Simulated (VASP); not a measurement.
Input of a VASP 6.6.1 run:

File INCAR:

```
SYSTEM = Bi
PREC = Accurate
ENCUT = 500
EDIFF = 1E-6
ISMEAR = 0
SIGMA = 0.1
LREAL = .False.
LASPH = .True.
NELM = 120
ALGO = Normal
ISIF = 2
LWAVE = .False.
LCHARG = .False.
GGA = PE
NBANDS = 14
GGA_COMPAT = .False.
```

Contents of KPOINTS:

```
Automatic mesh
0
Gamma
  20 20 20
  0 0 0
```

File POSCAR:

```
Bi
1.0
    0.0000000000      2.5135191988      2.5135191988
    2.5135191988      0.0000000000      2.5135191988
    2.5135191988      2.5135191988      0.0000000000
Bi
1
Direct
    0.0000000000      0.0000000000      0.0000000000
```

Potentials or basis: VASP PAW PBE potentials, release 64 (Bi_d).

Run with:

```console
$ cat potpaw_PBE.64/Bi_d/POTCAR > POTCAR
$ mpirun -np 1 vasp_std > vasp.out
```

(1) What does it give for the band gap on the k mesh?

(2) Predict the pressure.

Results:

(1) zero (an odd number of electrons rules out a gap without spin polarisation).

(2) -0.1 GPa.

Caveat: spin-orbit coupling is left out, which moves the levels of the heavy elements.

Run time: the PBE single point behind this needed 89 s (wall time) on one MPI rank of Intel Xeon (Emerald Rapids). The host was shared with other jobs.
